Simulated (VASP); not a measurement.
# BaO (Fm-3m) in VASP: notebook

The runs below take BaO through single point, with PBE, LDA.

Everything below comes from runs of VASP 6.6.1. Logs are shortened: lines on timing, memory, paths and dates and some standing lists are left out, and cuts for length are marked.

**1. The cell of the first run**

Symmetry: Fm-3m, No. 225, cubic system. Conventional cell: a = 5.426 Å, b = 5.426 Å, c = 5.426 Å, α = 90.00°, β = 90.00°, γ = 90.00°. Within 3.6 Å of Ba (site symmetry m-3m) lie 6 O at 2.71 Å. Within 3.6 Å of O (site symmetry m-3m) lie 6 Ba at 2.71 Å.

**2. Single point, PBE (19.97 Å³/atom)**

File INCAR:

```
SYSTEM = BaO
  ALGO = Normal
  EDIFF = 1E-6
  ENCUT = 600
  GGA = PE
  GGA_COMPAT = .False.
  ISIF = 2
  ISMEAR = -1
  LASPH = .True.
  LCHARG = .False.
  LREAL = .False.
  LWAVE = .False.
  NBANDS = 15
  NELM = 120
  PREC = Accurate
  SIGMA = 0.05
```

File KPOINTS:

```
k-points
0
Gamma
  8 8 8
  0 0 0
```

File POSCAR:

```
BaO
1.0
    0.0000000000      2.7128332818      2.7128332818
    2.7128332818      0.0000000000      2.7128332818
    2.7128332818      2.7128332818      0.0000000000
Ba O
1 1
Direct
    0.0000000000      0.0000000000      0.0000000000
    0.5000000000      0.5000000000      0.5000000000
```

Potentials or basis: VASP PAW PBE potentials, release 64 (Ba_sv, O).

The run is started by

```console
$ cat potpaw_PBE.64/Ba_sv/POTCAR potpaw_PBE.64/O/POTCAR > POTCAR
$ mpirun -np 1 vasp_std > vasp.out
```

OUTCAR:

```text
SYSTEM = BaO
   EDIFF = 1E-6
   ENCUT = 600
   GGA = PE
   ISIF = 2
   ISMEAR = -1
   LASPH = .True.
   LREAL = .False.
   NELM = 120
   PREC = Accurate

 ion  position               nearest neighbor table
   1  0.000  0.000  0.000-   2 2.71   2 2.71   2 2.71   2 2.71   2 2.71   2 2.71
   2  0.500  0.500  0.500-   1 2.71   1 2.71   1 2.71   1 2.71   1 2.71   1 2.71

  LATTYP: Found a face centered cubic cell.
 ALAT       =     5.4256665636

  Lattice vectors:

 A1 = (   0.0000000000,   2.7128332818,   2.7128332818)
 A2 = (   2.7128332818,   0.0000000000,   2.7128332818)
 A3 = (   2.7128332818,   2.7128332818,   0.0000000000)

Analysis of symmetry for initial positions (statically):
=====================================================================
 Subroutine PRICEL returns:
 Original cell was already a primitive cell.

 Routine SETGRP: Setting up the symmetry group for a
 face centered cubic supercell.

 Subroutine GETGRP returns: Found 48 space group operations
 (whereof 48 operations were pure point group operations)
 out of a pool of 48 trial point group operations.

The static configuration has the point symmetry O_h .

Analysis of symmetry for dynamics (positions and initial velocities):
=====================================================================
 Subroutine PRICEL returns:
 Original cell was already a primitive cell.

 Routine SETGRP: Setting up the symmetry group for a
 face centered cubic supercell.

 Subroutine GETGRP returns: Found 48 space group operations
 (whereof 48 operations were pure point group operations)
 out of a pool of 48 trial point group operations.

The dynamic configuration has the point symmetry O_h .

 Subroutine INISYM returns: Found 48 space group operations
 (whereof 48 operations are pure point group operations),
 and found     1 'primitive' translations

----------------------------------------------------------------------------------------

                                     Primitive cell

  volume of cell :      39.9300

  direct lattice vectors                    reciprocal lattice vectors
     0.000000000  2.712833282  2.712833282    -0.184309151  0.184309151  0.184309151
     2.712833282  0.000000000  2.712833282     0.184309151 -0.184309151  0.184309151
     2.712833282  2.712833282  0.000000000     0.184309151  0.184309151 -0.184309151

  length of vectors
     3.836525620  3.836525620  3.836525620     0.319232814  0.319232814  0.319232814

[... 89 lines left out ...]
   TEBEG  =    0.0;   TEEND  =   0.0 temperature during run
   PSTRESS=    0.0 pullay stress
   NELECT =      16.0000    total number of electrons
   NUPDOWN=      -1.0000    fix difference up-down
   EMIN   =  10.00;   EMAX   =-10.00  energy-range for DOS
   EFERMI =   0.00;   METHOD = LEGACY
   ISMEAR =    -1;   SIGMA  =   0.05  broadening in eV -4-tet -1-fermi 0-gaus
   EFERMI_NEDOS =   21; number of points for ismear=-14 and -15
   IALGO  =     38    algorithm
   IMIX   =      4    mixing-type and parameters
     AMIX     =   0.40;   BMIX     =  1.00
     AMIX_MAG =   1.60;   BMIX_MAG =  1.00
  volume/ion in A,a.u.               =      19.97       134.73
  Fermi-wavevector in a.u.,A,eV,Ry     =   1.206929  2.280765 19.819302  1.456678
  Thomas-Fermi vector in A             =   2.342582
   LORBIT       =      0    0 simple, 1 ext, 2 COOP (PROOUT), +10 PAW based schemes
   GGA     = PE    functional components
   LHFCALC =     F    Hartree Fock is set to
   AEXX    =    0.0000 exact exchange contribution
   IVDW    =     0    specifies the selected vdW correction
   LEPSILON=     F    determine dielectric tensor
   LRPA    =     F    only Hartree local field effects (RPA)
 non-spin polarized calculation
  energy-cutoff  :      600.00
  volume of cell :       39.93
 maximum number of plane-waves:      1363
   NGX = 15   NGY = 15   NGZ = 15

 number of electron      15.9999999 magnetization

 Free energy of the ion-electron system (eV)
  ---------------------------------------------------
  ext. energy  EPLUGINS =         0.00000000
  ---------------------------------------------------
  free energy    TOTEN  =       -11.70058003 eV

  energy without entropy =      -11.70058003  energy(sigma->0) =      -11.70058003

 E-fermi :   3.2286     XC(G=0):  -9.9096

 val. band max:        2.3392770324   @ k =   0.5000   0.5000   0.0000
 cond. band min:       4.0786009469   @ k =   0.5000   0.5000   0.0000
 fundamental gap:      1.7393239145
 Fermi energy:         3.2285874714

 k-point     1 :       0.0000    0.0000    0.0000
  band No.  band energies     occupation
      1     -23.6126      2.00000
      2     -12.8771      2.00000
      3      -7.9889      2.00000
      4      -7.9889      2.00000
      5      -7.9889      2.00000
      6       1.8202      2.00000
      7       1.8202      2.00000
      8       1.8202      2.00000
      9       6.1469      0.00000
     10       6.9624      0.00000
     11       6.9624      0.00000
     12       6.9624      0.00000
     13       9.3897      0.00000
     14       9.3897      0.00000
[... 401 lines left out ...]
      2     -13.5880      2.00000
      3      -8.7369      2.00000
      4      -8.7277      2.00000
      5      -8.1050      2.00000
      6       0.5375      2.00000
      7       1.2488      2.00000
      8       1.2971      2.00000
      9       7.2043      0.00000
     10       7.8376      0.00000
     11      10.4002      0.00000
     12      10.5362      0.00000
     13      12.8122      0.00000
     14      14.5423      0.00000
     15      14.9726      0.00000

 [... further k-points ...]

------------------------ aborting loop because EDIFF is reached ----------------------------------------

  FORCE on cell =-STRESS in cart. coord.  units (eV):
  Direction    XX          YY          ZZ          XY          YZ          ZX
  --------------------------------------------------------------------------------------
  -------------------------------------------------------------------------------------
  Total        2.1992618      2.1992618      2.1992618     -0.0000000     -0.0000000      0.0000000
  in kB       88.2446144     88.2446144     88.2446144     -0.0000000     -0.0000000      0.0000000
  external PRESSURE =      88.2446144 kB  Pullay stress =       0.0000000 kB

 VOLUME and BASIS-vectors are now :
 -----------------------------------------------------------------------------
  energy-cutoff  :      600.00
  volume of cell :       39.93
      direct lattice vectors                 reciprocal lattice vectors
     0.000000000  2.712833282  2.712833282    -0.184309151  0.184309151  0.184309151
     2.712833282  0.000000000  2.712833282     0.184309151 -0.184309151  0.184309151
     2.712833282  2.712833282  0.000000000     0.184309151  0.184309151 -0.184309151

 POSITION                                       TOTAL-FORCE (eV/Angst)
 -----------------------------------------------------------------------------------
      0.00000      0.00000      0.00000        -0.000000      0.000000      0.000000
      2.71283      2.71283      2.71283         0.000000     -0.000000     -0.000000
 -----------------------------------------------------------------------------------
    total drift:                                0.000000     -0.000000      0.000000

  FREE ENERGIE OF THE ION-ELECTRON SYSTEM (eV)
  ---------------------------------------------------
  free  energy   TOTEN  =       -11.7005800302 eV

  energy  without entropy=      -11.7005800294  energy(sigma->0) =      -11.70058003
```

OSZICAR:

```text
N       E                     dE             d eps       ncg     rms          rms(c)
DAV:   1     0.866241465983E+02    0.86624E+02   -0.86910E+03   870   0.111E+03
DAV:   2    -0.101550502427E+02   -0.96779E+02   -0.86363E+02  1210   0.216E+02
DAV:   3    -0.143016553512E+02   -0.41466E+01   -0.41208E+01  1054   0.451E+01
DAV:   4    -0.143530593406E+02   -0.51404E-01   -0.51389E-01  1068   0.532E+00
DAV:   5    -0.143539861140E+02   -0.92677E-03   -0.92677E-03  1031   0.633E-01    0.989E+00
DAV:   6    -0.119240252730E+02    0.24300E+01   -0.85082E+00   905   0.229E+01    0.641E+00
DAV:   7    -0.117226645650E+02    0.20136E+00   -0.57128E-01   990   0.613E+00    0.245E+00
DAV:   8    -0.116984781351E+02    0.24186E-01   -0.92904E-02  1066   0.314E+00    0.521E-01
DAV:   9    -0.116994630597E+02   -0.98492E-03   -0.83140E-03  1003   0.884E-01    0.158E-01
DAV:  10    -0.117005929806E+02   -0.11299E-02   -0.23389E-03   933   0.394E-01    0.459E-02
DAV:  11    -0.117005724188E+02    0.20562E-04   -0.17123E-04  1066   0.118E-01    0.227E-02
DAV:  12    -0.117005804500E+02   -0.80311E-05   -0.25866E-05   933   0.490E-02    0.485E-03
DAV:  13    -0.117005800302E+02    0.41972E-06   -0.17279E-06  1041   0.122E-02
   1 F= -.11700580E+02 E0= -.11700580E+02  d E =-.870454E-09
```

Wall time 16 s (1 thread of Intel Xeon Platinum 8259CL at 2.50GHz (Skylake/Cascade Lake), shared host); peak memory 0.18 GiB.

What came out:

* Free energy: -11.7006 eV
* Pressure: 8.8 GPa
* Band gap on the k mesh: 1.74 eV

Levels at points of the mesh, in eV from the valence-band top:
```
           k point  band 4  band 5  band 6  band 7  band 8  band 9  band 10  band 11  band 12  band 13
(0.00, 0.00, 0.00)  -10.33  -10.33   -0.52   -0.52   -0.52    3.81     4.62     4.62     4.62     7.05
(0.50, 0.00, 0.00)  -10.46  -10.46   -2.26   -1.78   -1.78    4.97     7.32     7.32     8.51    10.95
(0.50, 0.50, 0.00)  -11.03  -11.03   -0.26   -0.26    0.00    1.74     6.21     9.15     9.78    10.09
```

Caveat: the cell stands under pressure; spin-orbit coupling is left out, which moves the levels of the heavy elements. A k mesh can miss the band edges.

**3. Single point, PBE**

This run uses another cell than the first one, of 20.80 Å³/atom.

File INCAR:

```
SYSTEM = BaO
  PREC = Accurate
  ENCUT = 600
  EDIFF = 1E-6
  ISMEAR = -1
  SIGMA = 0.05
  LREAL = .FALSE.
  LASPH = .TRUE.
  NELM = 120
  ALGO = Normal
  ISIF = 2
  LWAVE = .FALSE.
  LCHARG = .FALSE.
  GGA = PE
  NBANDS = 15
  GGA_COMPAT = .FALSE.
```

File KPOINTS:

```
regular mesh
0
G
  8 8 8
  0 0 0
```

File POSCAR:

```
BaO
1.0
    0.0000000000      2.7500000000      2.7500000000
    2.7500000000      0.0000000000      2.7500000000
    2.7500000000      2.7500000000      0.0000000000
Ba O
1 1
Direct
    0.0000000000      0.0000000000      0.0000000000
    0.5000000000      0.5000000000      0.5000000000
```

Potentials or basis: VASP PAW PBE potentials, release 64 (Ba_sv, O).

The run is started by

```console
$ cat potpaw_PBE.64/Ba_sv/POTCAR potpaw_PBE.64/O/POTCAR > POTCAR
$ mpirun -np 1 vasp_std > vasp.out
```

Wall time 16 s (1 thread of Intel Xeon Platinum 8259CL at 2.50GHz (Skylake/Cascade Lake), shared host); peak memory 0.18 GiB.

The run converged. Its results:

- Free energy: -11.7722 eV
- Pressure: 4.8 GPa
- Band gap on the k mesh: 1.90 eV

Levels at points of the mesh, in eV from the valence-band top:
```
           k point  band 5  band 6  band 7  band 8  band 9  band 10  band 11  band 12
(0.00, 0.00, 0.00)  -10.39   -0.40   -0.40   -0.40    3.63     4.67     4.67     4.67
(0.50, 0.00, 0.00)  -10.51   -2.08   -1.58   -1.58    4.94     7.21     7.21     8.30
(0.50, 0.50, 0.00)  -11.01   -0.19   -0.19    0.00    1.90     6.05     8.98     9.52
```

Caveat: the cell stands under pressure; spin-orbit coupling is left out, which moves the levels of the heavy elements.

**4. Single point, PBE (21.63 Å³/atom)**

This run uses another cell than the first one, of 21.63 Å³/atom.

File INCAR:

```
SYSTEM = BaO
ALGO = Normal
EDIFF = 1E-6
ENCUT = 600
GGA = PE
GGA_COMPAT = .FALSE.
ISIF = 2
ISMEAR = -1
LASPH = .TRUE.
LCHARG = .TRUE.
LELF = .TRUE.
LREAL = .FALSE.
LVHAR = .TRUE.
LWAVE = .FALSE.
NBANDS = 15
NELM = 120
PREC = Accurate
SIGMA = 0.05
```

File KPOINTS:

```
k-points
0
G
  8 8 8
  0 0 0
```

File POSCAR:

```
BaO
1.0
    0.0000000000      2.7861883605      2.7861883605
    2.7861883605      0.0000000000      2.7861883605
    2.7861883605      2.7861883605      0.0000000000
Ba O
1 1
Direct
    0.0000000000      0.0000000000      0.0000000000
    0.5000000000      0.5000000000      0.5000000000
```

Potentials or basis: VASP PAW PBE potentials, release 64 (Ba_sv, O).

The run is started by

```console
$ cat potpaw_PBE.64/Ba_sv/POTCAR potpaw_PBE.64/O/POTCAR > POTCAR
$ mpirun -np 1 vasp_std > vasp.out
```

OUTCAR:

```text
SYSTEM = BaO
   EDIFF = 1E-6
   ENCUT = 600
   GGA = PE
   ISIF = 2
   ISMEAR = -1
   LASPH = .TRUE.
   LREAL = .FALSE.
   NELM = 120
   PREC = Accurate

 ion  position               nearest neighbor table
   1  0.000  0.000  0.000-   2 2.79   2 2.79   2 2.79   2 2.79   2 2.79   2 2.79
   2  0.500  0.500  0.500-   1 2.79   1 2.79   1 2.79   1 2.79   1 2.79   1 2.79

  LATTYP: Found a face centered cubic cell.
 ALAT       =     5.5723767210

  Lattice vectors:

 A1 = (   0.0000000000,   2.7861883605,   2.7861883605)
 A2 = (   2.7861883605,   0.0000000000,   2.7861883605)
 A3 = (   2.7861883605,   2.7861883605,   0.0000000000)

Analysis of symmetry for initial positions (statically):
=====================================================================
 Subroutine PRICEL returns:
 Original cell was already a primitive cell.

 Routine SETGRP: Setting up the symmetry group for a
 face centered cubic supercell.

 Subroutine GETGRP returns: Found 48 space group operations
 (whereof 48 operations were pure point group operations)
 out of a pool of 48 trial point group operations.

The static configuration has the point symmetry O_h .

Analysis of symmetry for dynamics (positions and initial velocities):
=====================================================================
 Subroutine PRICEL returns:
 Original cell was already a primitive cell.

 Routine SETGRP: Setting up the symmetry group for a
 face centered cubic supercell.

 Subroutine GETGRP returns: Found 48 space group operations
 (whereof 48 operations were pure point group operations)
 out of a pool of 48 trial point group operations.

The dynamic configuration has the point symmetry O_h .

 Subroutine INISYM returns: Found 48 space group operations
 (whereof 48 operations are pure point group operations),
 and found     1 'primitive' translations

----------------------------------------------------------------------------------------

[... 120 lines left out ...]
   IVDW    =     0    specifies the selected vdW correction
   LEPSILON=     F    determine dielectric tensor
   LRPA    =     F    only Hartree local field effects (RPA)
 non-spin polarized calculation
  energy-cutoff  :      600.00
  volume of cell :       43.26
 maximum number of plane-waves:      1459
   NGX = 15   NGY = 15   NGZ = 15

 number of electron      16.0000002 magnetization

 Free energy of the ion-electron system (eV)
  ---------------------------------------------------
  ext. energy  EPLUGINS =         0.00000000
  ---------------------------------------------------
  free energy    TOTEN  =       -11.80614708 eV

  energy without entropy =      -11.80614708  energy(sigma->0) =      -11.80614708

 E-fermi :   2.7738     XC(G=0):  -9.5367

 val. band max:        1.7509046583   @ k =   0.5000   0.5000   0.0000
 cond. band min:       3.7861306584   @ k =   0.5000   0.5000   0.0000
 fundamental gap:      2.0352260001
 Fermi energy:         2.7738083649

 k-point     1 :       0.0000    0.0000    0.0000
  band No.  band energies     occupation
      1     -24.1607      2.00000
      2     -13.2125      2.00000
      3      -8.7075      2.00000
      4      -8.7075      2.00000
      5      -8.7075      2.00000
      6       1.4551      2.00000
      7       1.4551      2.00000
      8       1.4551      2.00000
      9       5.2212      0.00000
     10       6.4442      0.00000
     11       6.4442      0.00000
     12       6.4442      0.00000
     13       8.6650      0.00000
     14       8.6650      0.00000
[... 401 lines left out ...]
      2     -13.7358      2.00000
      3      -9.2985      2.00000
      4      -9.2957      2.00000
      5      -8.8161      2.00000
      6       0.2849      2.00000
      7       0.8675      2.00000
      8       0.9362      2.00000
      9       6.5910      0.00000
     10       7.1909      0.00000
     11       9.4963      0.00000
     12       9.5454      0.00000
     13      11.6966      0.00000
     14      13.3827      0.00000
     15      13.7324      0.00000

 [... further k-points ...]

------------------------ aborting loop because EDIFF is reached ----------------------------------------

  FORCE on cell =-STRESS in cart. coord.  units (eV):
  Direction    XX          YY          ZZ          XY          YZ          ZX
  --------------------------------------------------------------------------------------
  -------------------------------------------------------------------------------------
  Total        0.4232073      0.4232073      0.4232073      0.0000000      0.0000000      0.0000000
  in kB       15.6748126     15.6748126     15.6748126      0.0000000      0.0000000      0.0000000
  external PRESSURE =      15.6748126 kB  Pullay stress =       0.0000000 kB

 VOLUME and BASIS-vectors are now :
 -----------------------------------------------------------------------------
  energy-cutoff  :      600.00
  volume of cell :       43.26
      direct lattice vectors                 reciprocal lattice vectors
     0.000000000  2.786188361  2.786188361    -0.179456639  0.179456639  0.179456639
     2.786188361  0.000000000  2.786188361     0.179456639 -0.179456639  0.179456639
     2.786188361  2.786188361  0.000000000     0.179456639  0.179456639 -0.179456639

 POSITION                                       TOTAL-FORCE (eV/Angst)
 -----------------------------------------------------------------------------------
      0.00000      0.00000      0.00000         0.000000      0.000000      0.000000
      2.78619      2.78619      2.78619        -0.000000     -0.000000     -0.000000
 -----------------------------------------------------------------------------------
    total drift:                                0.000000     -0.000000      0.000000

  FREE ENERGIE OF THE ION-ELECTRON SYSTEM (eV)
  ---------------------------------------------------
  free  energy   TOTEN  =       -11.8061470752 eV

  energy  without entropy=      -11.8061470751  energy(sigma->0) =      -11.80614708
```

OSZICAR:

```text
N       E                     dE             d eps       ncg     rms          rms(c)
DAV:   1     0.860250228992E+02    0.86025E+02   -0.85113E+03   870   0.110E+03
DAV:   2    -0.992533539135E+01   -0.95950E+02   -0.85515E+02  1248   0.211E+02
DAV:   3    -0.143684793019E+02   -0.44431E+01   -0.44066E+01  1085   0.453E+01
DAV:   4    -0.144171414719E+02   -0.48662E-01   -0.48654E-01  1060   0.492E+00
DAV:   5    -0.144180224784E+02   -0.88101E-03   -0.88099E-03  1038   0.582E-01    0.949E+00
DAV:   6    -0.120709642157E+02    0.23471E+01   -0.88415E+00   926   0.217E+01    0.624E+00
DAV:   7    -0.118301140020E+02    0.24085E+00   -0.66506E-01   997   0.637E+00    0.217E+00
DAV:   8    -0.118058413049E+02    0.24273E-01   -0.10806E-01  1052   0.333E+00    0.546E-01
DAV:   9    -0.118048368908E+02    0.10044E-02   -0.10322E-02  1038   0.967E-01    0.167E-01
DAV:  10    -0.118061617687E+02   -0.13249E-02   -0.28686E-03   940   0.430E-01    0.492E-02
DAV:  11    -0.118061393546E+02    0.22414E-04   -0.17194E-04  1101   0.108E-01    0.274E-02
DAV:  12    -0.118061479567E+02   -0.86021E-05   -0.24117E-05   933   0.446E-02    0.528E-03
DAV:  13    -0.118061470752E+02    0.88148E-06   -0.19968E-06  1001   0.129E-02
   1 F= -.11806147E+02 E0= -.11806147E+02  d E =-.724423E-10
```

stdout:

```text
POSCAR found type information on POSCAR BaO
 POSCAR found :  2 types and       2 ions
 scaLAPACK will be used
 LDA part: xc-table for (Slater+PW92), standard interpolation
 POSCAR, INCAR and KPOINTS ok, starting setup
 FFT: planning ... GRIDC
 FFT: planning ... GRID_SOFT
 FFT: planning ... GRID
 WAVECAR not read
 entering main loop
```

Run time: 17 s. Hardware: 1 thread of Intel Xeon Platinum 8259CL at 2.50GHz (Skylake/Cascade Lake), shared host; peak memory 0.18 GiB.

Results:

```
Free energy            : -11.8061 eV
Pressure               : 1.6 GPa
Band gap on the k mesh : 2.04 eV
```

Caveat: spin-orbit coupling is left out, which moves the levels of the heavy elements. A k mesh can miss the band edges.

(Continued in part 2 of 2.)
